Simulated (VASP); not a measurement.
Set up this calculation in VASP 6.6.1, as the native input.

```
Task                   : single point
Functional             : PBE
Potentials or basis    : VASP PAW PBE potentials, release 64 (Te, S, La)
Cutoff                 : 500 eV
k mesh                 : 6 × 6 × 6
Occupations            : methfessel-paxton, width 0.0753 eV
Spin                   : no spin polarisation
Dipole correction      : no
Further INCAR settings : ALGO = Normal; EDIFF = 1e-06; NBANDS = 28
```

The structure of La2TeS2 lies in POSCAR:

```
La2TeS2
1.0
    0.0000000000      4.4224620000      0.0000000000
    4.4224620000      0.0000000000      0.0000000000
    2.2112310000      2.2112310000     -7.0234250000
Te S La
1 2 2
Direct
    0.0000000000      0.0000000000      0.0000000000
    0.2500000000      0.7500000000      0.5000000000
    0.7500000000      0.2500000000      0.5000000000
    0.3417500000      0.3417500000      0.3165000000
    0.6582500000      0.6582500000      0.6835000000
```

These files were run (other wordings do the same):

INCAR

```
SYSTEM = La2TeS2
PREC = Accurate
ENCUT = 500
EDIFF = 1E-6
ISMEAR = 1
SIGMA = 0.0753
LREAL = .False.
LASPH = .True.
NELM = 200
ALGO = Normal
ISIF = 2
LWAVE = .False.
LCHARG = .False.
GGA = PE
NBANDS = 28
GGA_COMPAT = .False.
LMAXMIX = 6
```

KPOINTS

```
regular mesh
0
Gamma
  6 6 6
  0 0 0
```

Potentials or basis: VASP PAW PBE potentials, release 64 (Te, S, La).

Launch:

```sh
$ cat potpaw_PBE.64/Te/POTCAR potpaw_PBE.64/S/POTCAR potpaw_PBE.64/La/POTCAR > POTCAR
$ mpirun -np 1 vasp_std > vasp.out
```

It gave:

```
Pressure               : 16.0 GPa
Largest force          : 4.966 eV/Å
Band gap on the k mesh : 0.81 eV
```

Caveat: the stress differs along the axes, from 11 to 18 GPa; spin-orbit coupling is left out, which moves the levels of the heavy elements; forces of over 1 eV/Å act on the atoms, so gaps and moduli don't describe the material at rest.

Run time: 84 s on 1 thread of Intel Xeon 8481C (shared host), peak memory 0.31 GiB.
